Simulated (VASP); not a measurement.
# Al3RuN (Pmma) in VASP: relaxation of cell and atoms with PBE

Aim: the relaxation of cell and atoms of Al3RuN with PBE.

Everything below comes from runs of VASP 6.6.1. Logs are shortened: lines on timing, memory, paths and dates and some standing lists are left out, and cuts for length are marked.

## 1. The cell of the first run

The structure is orthorhombic, space group Pmma (No. 51). The conventional cell has a = 6.077 Å, b = 3.027 Å, c = 6.608 Å, α = 90.00°, β = 90.00°, γ = 90.00°. Within 2.6 Å of Al (site symmetry m) lie 1 N at 1.96 Å and 4 Ru at 2.53 to 2.56 Å. Within 2.9 Å of Al (site symmetry mm2) lie 4 N at 2.16 Å and 4 Al at 2.79 Å and 1 Ru at 2.85 Å. Ru (site symmetry mm2) has 9 Al at 2.53 to 2.85 Å and 4 Ru at 3.03 to 3.06 Å within 3.3 Å. N (site symmetry 2/m) has 6 Al at 1.96 to 2.16 Å within 2.6 Å.

## 2. Relaxation of cell and atoms, PBE

INCAR reads:

```
ALGO = Fast
EDIFF = 1E-6
EDIFFG = -0.01
ENCUT = 600
GGA = PE
IBRION = 2
ISIF = 3
ISMEAR = 0
LASPH = T
LCHARG = F
LREAL = F
LWAVE = F
NELM = 100
NSW = 100
PREC = Accurate
SIGMA = 0.1
```

KPOINTS reads:

```
k-points
0
Gamma
  6 10 6
```

POSCAR reads:

```
Al3RuN
1.0
    6.0772407559      0.0000000000      0.0000000000
    0.0000000000      3.0271003163      0.0000000000
    0.0000000000      0.0000000000      6.6083236133
Al Ru N
6 2 2
Direct
    0.9788815694      0.5000000000      0.2047087833
    0.5211184306      0.5000000000      0.2047087833
    0.0211184306      0.5000000000      0.7952912167
    0.4788815694      0.5000000000      0.7952912167
    0.7500000000      0.0000000000      0.5427702381
    0.2500000000      0.0000000000      0.4572297619
    0.2500000000      0.0000000000      0.0258104334
    0.7500000000      0.0000000000      0.9741895666
    0.0000000000      0.5000000000      0.5000000000
    0.5000000000      0.5000000000      0.5000000000
```

Potentials or basis: VASP PAW PBE potentials, release 64 (Al, Ru_pv, N).

Command:

```sh
$ cat potpaw_PBE.64/Al/POTCAR potpaw_PBE.64/Ru_pv/POTCAR potpaw_PBE.64/N/POTCAR > POTCAR
$ mpirun -np 1 vasp_std > vasp.out
```

OUTCAR:

```text
EDIFF = 1E-6
   EDIFFG = -0.01
   ENCUT = 600
   GGA = PE
   IBRION = 2
   ISIF = 3
   ISMEAR = 0
   LASPH = T
   LREAL = F
   NELM = 100
   NSW = 100
   PREC = Accurate

 ion  position               nearest neighbor table
   1  0.979  0.500  0.205-   9 1.96   7 2.53   7 2.53   8 2.56   8 2.56   3 2.72   2 2.78   6 2.79
                             6 2.79   5 3.04   5 3.04   2 3.30
   2  0.521  0.500  0.205-  10 1.96   7 2.53   7 2.53   8 2.56   8 2.56   4 2.72   1 2.78   6 2.79
                             6 2.79   5 3.04   5 3.04   1 3.30
   3  0.021  0.500  0.795-   9 1.96   8 2.53   8 2.53   7 2.56   7 2.56   1 2.72   4 2.78   5 2.79
                             5 2.79   6 3.04   6 3.04   4 3.30
   4  0.479  0.500  0.795-  10 1.96   8 2.53   8 2.53   7 2.56   7 2.56   2 2.72   3 2.78   5 2.79
                             5 2.79   6 3.04   6 3.04   3 3.30
   5  0.750  0.000  0.543-   9 2.16  10 2.16   9 2.16  10 2.16   3 2.79   4 2.79   3 2.79   4 2.79
                             8 2.85   2 3.04   1 3.04   1 3.04   2 3.04   6 3.09   6 3.09
   6  0.250  0.000  0.457-   9 2.16  10 2.16   9 2.16  10 2.16   1 2.79   2 2.79   1 2.79   2 2.79
                             7 2.85   3 3.04   4 3.04   4 3.04   3 3.04   5 3.09   5 3.09
   7  0.250  0.000  0.026-   1 2.53   2 2.53   1 2.53   2 2.53   3 2.56   4 2.56   3 2.56   4 2.56
                             6 2.85   8 3.06   8 3.06
   8  0.750  0.000  0.974-   3 2.53   4 2.53   3 2.53   4 2.53   1 2.56   2 2.56   1 2.56   2 2.56
                             5 2.85   7 3.06   7 3.06
   9  0.000  0.500  0.500-   1 1.96   3 1.96   5 2.16   6 2.16   5 2.16   6 2.16
  10  0.500  0.500  0.500-   2 1.96   4 1.96   5 2.16   6 2.16   5 2.16   6 2.16

  LATTYP: Found a simple orthorhombic cell.
 ALAT       =     3.0271003163
 B/A-ratio  =     2.0076112850
 C/A-ratio  =     2.1830540527

  Lattice vectors:

 A1 = (   0.0000000000,  -3.0271003163,   0.0000000000)
 A2 = (   6.0772407559,   0.0000000000,   0.0000000000)
 A3 = (   0.0000000000,   0.0000000000,   6.6083236133)

Analysis of symmetry for initial positions (statically):
=====================================================================
 Subroutine PRICEL returns:
 Original cell was already a primitive cell.

 Routine SETGRP: Setting up the symmetry group for a
 simple orthorhombic supercell.

 Subroutine GETGRP returns: Found  8 space group operations
 (whereof  4 operations were pure point group operations)
 out of a pool of  8 trial point group operations.

The static configuration has the point symmetry C_2h.
 The point group associated with its full space group is D_2h.

Analysis of symmetry for dynamics (positions and initial velocities):
=====================================================================
 Subroutine PRICEL returns:
 Original cell was already a primitive cell.

 Routine SETGRP: Setting up the symmetry group for a
 simple orthorhombic supercell.

 Subroutine GETGRP returns: Found  8 space group operations
 (whereof  4 operations were pure point group operations)
 out of a pool of  8 trial point group operations.

The dynamic configuration has the point symmetry C_2h.
 The point group associated with its full space group is D_2h.

 Subroutine INISYM returns: Found  8 space group operations
 (whereof  4 operations are pure point group operations),
 and found     1 'primitive' translations

----------------------------------------------------------------------------------------

                                     Primitive cell

  volume of cell :     121.5695

  direct lattice vectors                    reciprocal lattice vectors
     6.077240756  0.000000000  0.000000000     0.164548360  0.000000000  0.000000000
     0.000000000  3.027100316  0.000000000     0.000000000  0.330349145  0.000000000
     0.000000000  0.000000000  6.608323613     0.000000000  0.000000000  0.151324308

  length of vectors
     6.077240756  3.027100316  6.608323613     0.164548360  0.330349145  0.151324308

  position of ions in fractional coordinates (direct lattice)
     0.978881569  0.500000000  0.204708783
     0.521118431  0.500000000  0.204708783
     0.021118431  0.500000000  0.795291217
     0.478881569  0.500000000  0.795291217
     0.750000000  0.000000000  0.542770238
     0.250000000  0.000000000  0.457229762
     0.250000000  0.000000000  0.025810433
     0.750000000  0.000000000  0.974189567
     0.000000000  0.500000000  0.500000000
     0.500000000  0.500000000  0.500000000

  ion indices of the primitive-cell ions
   primitive index   ion index
                 1           1
                 2           2
                 3           3
                 4           4
                 5           5
                 6           6
                 7           7
                 8           8
                 9           9
                10          10

----------------------------------------------------------------------------------------

 KPOINTS: k-points

Automatic generation of k-mesh.
 Grid dimensions read from file:
 generate k-points for:    6   10    6

 Generating k-lattice:

  Cartesian coordinates                     Fractional coordinates (reciprocal lattice)
     0.027424727  0.000000000  0.000000000     0.166666667  0.000000000  0.000000000
     0.000000000  0.033034914  0.000000000     0.000000000  0.100000000  0.000000000
     0.000000000  0.000000000  0.025220718     0.000000000  0.000000000  0.166666667

  Length of vectors
     0.027424727  0.033034914  0.025220718

  Shift w.r.t. Gamma in fractional coordinates (k-lattice)
     0.000000000  0.000000000  0.000000000

 Subroutine IBZKPT returns following result:
 ===========================================

 Found     96 irreducible k-points:

 Following reciprocal coordinates:
            Coordinates               Weight
  0.000000  0.000000  0.000000      1.000000
  0.166667  0.000000  0.000000      2.000000
  0.333333  0.000000  0.000000      2.000000
  0.500000  0.000000  0.000000      1.000000
  0.000000  0.100000  0.000000      2.000000
  0.166667  0.100000  0.000000      4.000000
[... 16 lines left out ...]
  0.333333  0.500000  0.000000      2.000000
  0.500000  0.500000  0.000000      1.000000
 [... further k-points ...]
   k-points           NKPTS =     96   k-points in BZ     NKDIM =     96   number of bands    NBANDS=     34
   number of dos      NEDOS =    301   number of ions     NIONS =     10
   total plane-waves  NPLWV =  64800
   dimension x,y,z NGX =    50 NGY =   24 NGZ =   54
   dimension x,y,z NGXF=   100 NGYF=   48 NGZF=  108
   ions per type =               6   2   2
   NGX,Y,Z   is equivalent  to a cutoff of  13.68, 13.18, 13.58 a.u.
   NGXF,Y,Z  is equivalent  to a cutoff of  27.36, 26.36, 27.17 a.u.
 SYSTEM =  unknown system
   PREC   = accura    normal or accurate (medium, high low for compatibility)
   ISTART =      0    job   : 0-new  1-cont  2-samecut
   ICHARG =      2    charge: 1-file 2-atom 10-const
   ISPIN  =      1    spin polarized calculation?
   LNONCOLLINEAR =      F non collinear calculations
   LSORBIT =      F    spin-orbit coupling
   LASPH  =      T    aspherical Exc in radial PAW
   ENCUT  =  600.0 eV  44.10 Ry    6.64 a.u.  12.14  6.05 13.20*2*pi/ulx,y,z
   NELM   =    100;   NELMIN=  2; NELMDL= -5     # of ELM steps
   EDIFF  = 0.1E-05   stopping-criterion for ELM
   LREAL  =      F    real-space projection
   EDIFFG = -.1E-01   stopping-criterion for IOM
   NSW    =    100    number of steps for IOM
   IBRION =      2    ionic relax: 0-MD 1-quasi-New 2-CG
   NFREE  =      1    steps in history (QN), initial steepest desc. (CG)
   ISIF   =      3    stress and relaxation
   ISYM   =      2    0-nonsym 1-usesym 2-fastsym
   POTIM  = 0.5000    time-step for ionic-motion
   TEBEG  =    0.0;   TEEND  =   0.0 temperature during run
   PSTRESS=    0.0 pullay stress
   NELECT =      56.0000    total number of electrons
   NUPDOWN=      -1.0000    fix difference up-down
   EMIN   =  10.00;   EMAX   =-10.00  energy-range for DOS
   EFERMI =   0.00;   METHOD = LEGACY
   ISMEAR =     0;   SIGMA  =   0.10  broadening in eV -4-tet -1-fermi 0-gaus
   EFERMI_NEDOS =   21; number of points for ismear=-14 and -15
   IALGO  =     68    algorithm
   IMIX   =      4    mixing-type and parameters
     AMIX     =   0.40;   BMIX     =  1.00
     AMIX_MAG =   1.60;   BMIX_MAG =  1.00
  volume/ion in A,a.u.               =      12.16        82.04
  Fermi-wavevector in a.u.,A,eV,Ry     =   1.264336  2.389249 21.749547  1.598547
  Thomas-Fermi vector in A             =   2.397647
   LORBIT       =      0    0 simple, 1 ext, 2 COOP (PROOUT), +10 PAW based schemes
   GGA     = PE    functional components
   LHFCALC =     F    Hartree Fock is set to
   AEXX    =    0.0000 exact exchange contribution
   IVDW    =     0    specifies the selected vdW correction
   LEPSILON=     F    determine dielectric tensor
   LRPA    =     F    only Hartree local field effects (RPA)
 conjugate gradient relaxation of ions
 non-spin polarized calculation
 RMM-DIIS sequential band-by-band and
 Gauss-broadening in eV      SIGMA  =   0.10
  energy-cutoff  :      600.00
  volume of cell :      121.57
 maximum number of plane-waves:      4096
 NGX is ok and might be reduce to    50

--------------------------------------- Ionic step        1  -------------------------------------------

 number of electron      56.0000006 magnetization

 Free energy of the ion-electron system (eV)
  ---------------------------------------------------
  ext. energy  EPLUGINS =         0.00000000
  ---------------------------------------------------
  free energy    TOTEN  =       -64.98483149 eV

  energy without entropy =      -64.98374709  energy(sigma->0) =      -64.98428929

------------------------ aborting loop because EDIFF is reached ----------------------------------------

  FORCE on cell =-STRESS in cart. coord.  units (eV):
  Direction    XX          YY          ZZ          XY          YZ          ZX
  --------------------------------------------------------------------------------------
  -------------------------------------------------------------------------------------
  Total       -0.1284018     -0.1203529     -0.2068349      0.0000000      0.0000000      0.0000000
  in kB       -1.6922210     -1.5861437     -2.7258996      0.0000000      0.0000000      0.0000000
  external PRESSURE =      -2.0014214 kB  Pullay stress =       0.0000000 kB
[... 75 lines left out ...]
--------------------------------------- Ionic step        3  -------------------------------------------

 number of electron      56.0000006 magnetization

 Free energy of the ion-electron system (eV)
  ---------------------------------------------------
  ext. energy  EPLUGINS =         0.00000000
  ---------------------------------------------------
  free energy    TOTEN  =       -64.98492020 eV

  energy without entropy =      -64.98384176  energy(sigma->0) =      -64.98438098

 E-fermi :  10.6392     XC(G=0): -11.7618

 val. band max:       10.5632745704   @ k =   0.0000   0.5000   0.0000
 cond. band min:      10.7068473249   @ k =   0.0000   0.0000   0.3333
 fundamental gap:      0.1435727544
 Fermi energy:        10.6391629744

 k-point     1 :       0.0000    0.0000    0.0000
  band No.  band energies     occupation
      1     -32.1474      2.00000
      2     -31.9815      2.00000
      3     -31.9514      2.00000
      4     -31.9367      2.00000
      5     -31.9227      2.00000
      6     -31.9068      2.00000
[... 877 lines left out ...]
     33      13.5886      0.00000
     34      13.5886      0.00000

 [... further k-points ...]

------------------------ aborting loop because EDIFF is reached ----------------------------------------

  FORCE on cell =-STRESS in cart. coord.  units (eV):
  Direction    XX          YY          ZZ          XY          YZ          ZX
  --------------------------------------------------------------------------------------
  -------------------------------------------------------------------------------------
  Total        0.0203419      0.0203351     -0.0156288      0.0000000      0.0000000      0.0000000
  in kB        0.2683757      0.2682849     -0.2061943      0.0000000      0.0000000      0.0000000
  external PRESSURE =       0.1101554 kB  Pullay stress =       0.0000000 kB
[... 25 lines left out ...]
  FREE ENERGIE OF THE ION-ELECTRON SYSTEM (eV)
  ---------------------------------------------------
  free  energy   TOTEN  =       -64.9849202003 eV

  energy  without entropy=      -64.9838417642  energy(sigma->0) =      -64.98438098

 reached required accuracy - stopping structural energy minimisation
```

Wall time 23 min (1 thread of Oxide Virtual Turin-like, shared host); peak memory 0.51 GiB.

What came out:

```
Free energy                           : -64.9849 eV
Relaxed volume                        : 12.14 Å³/atom
Relaxed cell                          : a = 6.075 Å, b = 3.026 Å, c = 6.605 Å, α = 90.00°, β = 90.00°, γ = 90.00°
Space group after relaxing (to 0.1 Å) : Pmma (No. 51)
Energy gained by relaxing             : 0.0 meV/atom
Ionic steps                           : 3
Pressure after relaxing               : 0.0 GPa
Largest force after relaxing          : 0.008 eV/Å
Band gap on the k mesh                : zero (bands 28 and 29 overlap by 0.15 eV)
```

Forces in eV/Å, atoms in the order of the input:
```
Al   0.000  0.000  0.008
Al   0.000  0.000  0.008
Al   0.000  0.000 -0.008
Al   0.000  0.000 -0.008
Al   0.000  0.000 -0.006
Al   0.000  0.000  0.006
Ru   0.000  0.000  0.003
Ru   0.000  0.000 -0.003
N    0.000  0.000  0.000
N    0.000  0.000  0.000
```

Final structure:
```
Al Ru N
1.0
     6.07541    0.00000    0.00000
     0.00000    3.02624    0.00000
     0.00000    0.00000    6.60511
Al Ru N
6 2 2
Direct
  0.97889 0.50000 0.20475
  0.52111 0.50000 0.20475
  0.02111 0.50000 0.79525
  0.47889 0.50000 0.79525
  0.75000 0.00000 0.54276
  0.25000 0.00000 0.45724
  0.25000 0.00000 0.02583
  0.75000 0.00000 0.97417
  0.00000 0.50000 0.50000
  0.50000 0.50000 0.50000
```

The gap in the log of VASP goes by the Fermi energy; the results here count the filled bands.